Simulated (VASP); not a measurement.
# GeSb2Te4 (R3m) in VASP: single point with PBE

Aim: the single point of GeSb2Te4 with PBE.

All numbers are computed with VASP 6.6.1; they aren't measurements. Logs are shortened: lines on timing, memory, paths and dates and some standing lists are left out, and cuts for length are marked.

### 1 The cell of the first run

Symmetry: R3m, No. 160, trigonal system. The conventional cell has a = 4.298 Å, b = 4.298 Å, c = 42.391 Å, α = 90.00°, β = 90.00°, γ = 120.00°. Within 3.8 Å of Ge (site symmetry 3m) lie 6 Te at 2.85 to 3.32 Å. Within 4.0 Å of Sb (site symmetry 3m) lie 6 Te at 3.01 to 3.22 Å. Within 4.0 Å of Sb (site symmetry 3m) lie 6 Te at 3.03 to 3.17 Å. Within 4.0 Å of Te (site symmetry 3m) lie 3 Ge at 2.85 Å and 3 Te at 3.92 Å. Within 4.0 Å of Te (site symmetry 3m) lie 3 Sb at 3.01 Å and 3 Te at 3.92 Å. Te (site symmetry 3m) has 6 Sb at 3.17 to 3.22 Å and 12 Te at 4.30 to 4.50 Å within 4.6 Å. Within 4.0 Å of Te (site symmetry 3m) lie 3 Sb at 3.03 Å and 3 Ge at 3.32 Å.

### 2 Single point, PBE

Contents of INCAR:

```
  PREC = Accurate
  ENCUT = 520
  EDIFF = 1E-6
  ISMEAR = 0
  SIGMA = 0.03
  LREAL = False
  LASPH = True
  NELM = 100
  ALGO = Normal
  ISIF = 2
  LWAVE = False
  LCHARG = False
  GGA = PE
  ISYM = 0
  NBANDS = 33
```

Contents of KPOINTS:

```
Automatic mesh
0
Gamma
  9 9 3
```

Contents of POSCAR:

```
GeSb2Te4
1.0
   -4.2977010893      0.0000000000      0.0000000000
   -2.1488505447     -3.7219183212      0.0000000000
    2.1488505447      1.2406394404     14.1302728042
Ge Sb Te
1 2 4
Direct
    0.5712625926      0.5712625926      0.7137877777
    0.4259347865      0.4259347865      0.2778043595
    0.9977058295      0.9977058295      0.9931174886
    0.8713528710      0.8713528710      0.6140586130
    0.1329485421      0.1329485421      0.3988456264
    0.7109459565      0.7109459565      0.1328378696
    0.2898484217      0.2898484217      0.8695452651
```

Potentials or basis: VASP PAW PBE potentials, release 64 (Ge_d, Sb, Te).

Started as:

```sh
cat potpaw_PBE.64/Ge_d/POTCAR potpaw_PBE.64/Sb/POTCAR potpaw_PBE.64/Te/POTCAR > POTCAR
mpirun -np 1 vasp_std > vasp.out
```

OUTCAR:

```text
PREC = Accurate
   ENCUT = 520
   EDIFF = 1E-6
   ISMEAR = 0
   LREAL = False
   LASPH = True
   NELM = 100
   ISIF = 2
   GGA = PE
   ISYM = 0

 ion  position               nearest neighbor table
   1  0.571  0.571  0.714-   4 2.85   4 2.85   4 2.85
   2  0.426  0.426  0.278-   5 3.01   5 3.01   5 3.01   6 3.22   6 3.22   6 3.22
   3  0.998  0.998  0.993-   7 3.03   7 3.03   7 3.03   6 3.17   6 3.17   6 3.17
   4  0.871  0.871  0.614-   1 2.85   1 2.85   1 2.85
   5  0.133  0.133  0.399-   2 3.01   2 3.01   2 3.01
   6  0.711  0.711  0.133-   3 3.17   3 3.17   3 3.17   2 3.22   2 3.22   2 3.22
   7  0.290  0.290  0.870-   3 3.03   3 3.03   3 3.03

IMPORTANT INFORMATION: All symmetrisations will be switched off!
NOSYMM: (Re-)initialisation of all symmetry stuff for point group C_1.

----------------------------------------------------------------------------------------

                                     Primitive cell

  volume of cell :     226.0235

  direct lattice vectors                    reciprocal lattice vectors
    -4.297701089  0.000000000  0.000000000    -0.232682539  0.134339326  0.023590014
    -2.148850545 -3.721918321  0.000000000     0.000000000 -0.268678653  0.023590014
     2.148850545  1.240639440 14.130272804     0.000000000  0.000000000  0.070770042

  length of vectors
     4.297701089  4.297701089 14.346475330     0.269712267  0.269712267  0.070770042

  position of ions in fractional coordinates (direct lattice)
     0.571262593  0.571262593  0.713787778
     0.425934787  0.425934787  0.277804360
     0.997705829  0.997705829  0.993117489
     0.871352871  0.871352871  0.614058613
     0.132948542  0.132948542  0.398845626
     0.710945956  0.710945956  0.132837870
     0.289848422  0.289848422  0.869545265

  ion indices of the primitive-cell ions
   primitive index   ion index
                 1           1
                 2           2
                 3           3
                 4           4
                 5           5
                 6           6
                 7           7

----------------------------------------------------------------------------------------

 KPOINTS: Automatic mesh

Automatic generation of k-mesh.
 Grid dimensions read from file:
 generate k-points for:    9    9    3

 Generating k-lattice:

  Cartesian coordinates                     Fractional coordinates (reciprocal lattice)
    -0.025853615  0.014926592  0.002621113     0.111111111  0.000000000 -0.000000000
     0.000000000 -0.029853184  0.002621113     0.000000000  0.111111111  0.000000000
     0.000000000  0.000000000  0.023590014     0.000000000  0.000000000  0.333333333

  Length of vectors
     0.029968030  0.029968030  0.023590014

  Shift w.r.t. Gamma in fractional coordinates (k-lattice)
     0.000000000  0.000000000  0.000000000

 -----------------------------------------------------------------------------
|                                                                             |
|           W    W    AA    RRRRR   N    N  II  N    N   GGGG   !!!           |
|           W    W   A  A   R    R  NN   N  II  NN   N  G    G  !!!           |
|           W    W  A    A  R    R  N N  N  II  N N  N  G       !!!           |
|           W WW W  AAAAAA  RRRRR   N  N N  II  N  N N  G  GGG   !            |
|           WW  WW  A    A  R   R   N   NN  II  N   NN  G    G                |
|           W    W  A    A  R    R  N    N  II  N    N   GGGG   !!!           |
|                                                                             |
|     Your reciprocal lattice and k-lattice belong to different lattice       |
|     classes:                                                                |
|                                                                             |
|        The reciprocal lattice is rhombohedral (trigonal),                   |
|        whereas your k-lattice is base-centered monoclinic.                  |
|                                                                             |
|     Results are often still useful ...                                      |
|                                                                             |
 -----------------------------------------------------------------------------

 WARNING: IBZKPT: internal override: KBLOWUP is changed to .FALSE.
      ... skipping the blow-up phase ...

 Subroutine IBZKPT returns following result:
 ===========================================

 Found    122 irreducible k-points:

 Following reciprocal coordinates:
            Coordinates               Weight
  0.000000  0.000000  0.000000      1.000000
  0.111111  0.000000  0.000000      2.000000
  0.222222  0.000000 -0.000000      2.000000
  0.333333  0.000000 -0.000000      2.000000
  0.444444  0.000000 -0.000000      2.000000
  0.000000  0.111111  0.000000      2.000000
[... 16 lines left out ...]
 -0.111111  0.222222  0.000000      2.000000
  0.000000  0.333333 -0.000000      2.000000
 [... further k-points ...]
   k-points           NKPTS =    122   k-points in BZ     NKDIM =    122   number of bands    NBANDS=     33
   number of dos      NEDOS =    301   number of ions     NIONS =      7
   total plane-waves  NPLWV = 110592
   dimension x,y,z NGX =    32 NGY =   32 NGZ =  108
   dimension x,y,z NGXF=    64 NGYF=   64 NGZF=  216
   ions per type =               1   2   4
   NGX,Y,Z   is equivalent  to a cutoff of  12.38, 12.38, 12.51 a.u.
   NGXF,Y,Z  is equivalent  to a cutoff of  24.76, 24.76, 25.03 a.u.
 SYSTEM =  unknown system
   PREC   = accura    normal or accurate (medium, high low for compatibility)
   ISTART =      0    job   : 0-new  1-cont  2-samecut
   ICHARG =      2    charge: 1-file 2-atom 10-const
   ISPIN  =      1    spin polarized calculation?
   LNONCOLLINEAR =      F non collinear calculations
   LSORBIT =      F    spin-orbit coupling
   LASPH  =      T    aspherical Exc in radial PAW
   ENCUT  =  520.0 eV  38.22 Ry    6.18 a.u.   7.99  7.99 26.67*2*pi/ulx,y,z
   NELM   =    100;   NELMIN=  2; NELMDL= -5     # of ELM steps
   EDIFF  = 0.1E-05   stopping-criterion for ELM
   LREAL  =      F    real-space projection
   EDIFFG = 0.1E-04   stopping-criterion for IOM
   NSW    =      0    number of steps for IOM
   IBRION =     -1    ionic relax: 0-MD 1-quasi-New 2-CG
   NFREE  =      0    steps in history (QN), initial steepest desc. (CG)
   ISIF   =      2    stress and relaxation
   ISYM   =      0    0-nonsym 1-usesym 2-fastsym
   POTIM  = 0.5000    time-step for ionic-motion
   TEBEG  =    0.0;   TEEND  =   0.0 temperature during run
   PSTRESS=    0.0 pullay stress
   NELECT =      48.0000    total number of electrons
   NUPDOWN=      -1.0000    fix difference up-down
   EMIN   =  10.00;   EMAX   =-10.00  energy-range for DOS
   EFERMI =   0.00;   METHOD = LEGACY
   ISMEAR =     0;   SIGMA  =   0.03  broadening in eV -4-tet -1-fermi 0-gaus
   EFERMI_NEDOS =   21; number of points for ismear=-14 and -15
   IALGO  =     38    algorithm
   IMIX   =      4    mixing-type and parameters
     AMIX     =   0.40;   BMIX     =  1.00
     AMIX_MAG =   1.60;   BMIX_MAG =  1.00
  volume/ion in A,a.u.               =      32.29       217.90
  Fermi-wavevector in a.u.,A,eV,Ry     =   0.976721  1.845736 12.979750  0.953985
  Thomas-Fermi vector in A             =   2.107363
   LORBIT       =      0    0 simple, 1 ext, 2 COOP (PROOUT), +10 PAW based schemes
   GGA     = PE    functional components
   LHFCALC =     F    Hartree Fock is set to
   AEXX    =    0.0000 exact exchange contribution
   IVDW    =     0    specifies the selected vdW correction
   LEPSILON=     F    determine dielectric tensor
   LRPA    =     F    only Hartree local field effects (RPA)
 non-spin polarized calculation
 Gauss-broadening in eV      SIGMA  =   0.03
  energy-cutoff  :      520.00
  volume of cell :      226.02
 maximum number of plane-waves:      6107
   NGX = 15   NGY = 15   NGZ = 53

 number of electron      48.0000002 magnetization

 Free energy of the ion-electron system (eV)
  ---------------------------------------------------
  ext. energy  EPLUGINS =         0.00000000
  ---------------------------------------------------
  free energy    TOTEN  =       -26.11953636 eV

  energy without entropy =      -26.11953636  energy(sigma->0) =      -26.11953636

 E-fermi :   6.0000     XC(G=0):  -9.1669

 val. band max:        5.8312562323   @ k =   0.1111   0.0000   0.0000
 cond. band min:       6.1958006653   @ k =   0.4444   0.4444   0.0000
 fundamental gap:      0.3645444330
 Fermi energy:         6.0000273696

 k-point     1 :       0.0000    0.0000    0.0000
  band No.  band energies     occupation
      1     -18.8486      2.00000
      2     -18.8486      2.00000
      3     -18.8393      2.00000
      4     -18.8392      2.00000
      5     -18.8364      2.00000
      6      -7.2347      2.00000
[... 25 lines left out ...]
     32       8.1884      0.00000
     33       8.1884      0.00000

 k-point     2 :       0.1111    0.0000    0.0000
  band No.  band energies     occupation
      1     -18.8488      2.00000
      2     -18.8484      2.00000
      3     -18.8394      2.00000
      4     -18.8392      2.00000
      5     -18.8363      2.00000
      6      -7.1256      2.00000
[... 25 lines left out ...]
     32       8.3225      0.00000
     33       8.5958      0.00000
[... 754 lines left out ...]
     32       9.2434      0.00000
     33       9.5592      0.00000

 k-point    24 :       0.0000    0.3333   -0.0000
  band No.  band energies     occupation
      1     -18.8499      2.00000
      2     -18.8471      2.00000
      3     -18.8400      2.00000
      4     -18.8391      2.00000
      5     -18.8353      2.00000
      6      -6.3085      2.00000
[... 25 lines left out ...]
     32       9.0571      0.00000
     33       9.3692      0.00000

 [... further k-points ...]

------------------------ aborting loop because EDIFF is reached ----------------------------------------

  FORCE on cell =-STRESS in cart. coord.  units (eV):
  Direction    XX          YY          ZZ          XY          YZ          ZX
  --------------------------------------------------------------------------------------
  -------------------------------------------------------------------------------------
  Total       -0.0095524     -0.0095512     -0.0193809      0.0000029     -0.0001695     -0.0002865
  in kB       -0.0677124     -0.0677041     -0.1373821      0.0000203     -0.0012018     -0.0020307
  external PRESSURE =      -0.0909329 kB  Pullay stress =       0.0000000 kB

 VOLUME and BASIS-vectors are now :
 -----------------------------------------------------------------------------
  energy-cutoff  :      520.00
  volume of cell :      226.02
      direct lattice vectors                 reciprocal lattice vectors
    -4.297701089  0.000000000  0.000000000    -0.232682539  0.134339326  0.023590014
    -2.148850545 -3.721918321  0.000000000     0.000000000 -0.268678653  0.023590014
     2.148850545  1.240639440 14.130272804     0.000000000  0.000000000  0.070770042

 POSITION                                       TOTAL-FORCE (eV/Angst)
 -----------------------------------------------------------------------------------
     -2.14885     -1.24064     10.08602         0.000439      0.000253      0.013858
     -2.14885     -1.24064      3.92545        -0.000130     -0.000074     -0.035234
     -4.29770     -2.48128     14.03302         0.000278      0.000161      0.000847
     -4.29770     -2.48128      8.67682         0.000126      0.000072     -0.014271
      0.00000      0.00000      5.63580        -0.000115     -0.000066      0.024132
     -4.29770     -2.48128      1.87704        -0.000204     -0.000119      0.014566
      0.00000      0.00000     12.28691        -0.000394     -0.000227     -0.003898
 -----------------------------------------------------------------------------------
    total drift:                                0.000437      0.000250     -0.001099

  FREE ENERGIE OF THE ION-ELECTRON SYSTEM (eV)
  ---------------------------------------------------
  free  energy   TOTEN  =       -26.1195363599 eV

  energy  without entropy=      -26.1195363599  energy(sigma->0) =      -26.11953636
```

It took 18 min on 1 thread of Oxide Virtual Turin-like, shared host; peak memory 0.9 GiB.

What came out:

- Free energy: -26.1195 eV
- Pressure: 0.0 GPa
- Largest force: 0.035 eV/Å
- Band gap on the k mesh: 0.36 eV (least direct gap 0.38 eV)

Forces on the atoms (eV/Å):
```
Ge   0.000  0.000  0.014
Sb   0.000  0.000 -0.035
Sb   0.000  0.000  0.001
Te   0.000  0.000 -0.014
Te   0.000  0.000  0.024
Te   0.000  0.000  0.015
Te   0.000  0.000 -0.004
```

Caveat: spin-orbit coupling is left out, which moves the levels of the heavy elements; this functional lacks dispersion, which binds layers or chains, so the pressure and a relaxed spacing across them are unreliable. A k mesh can miss the band edges.
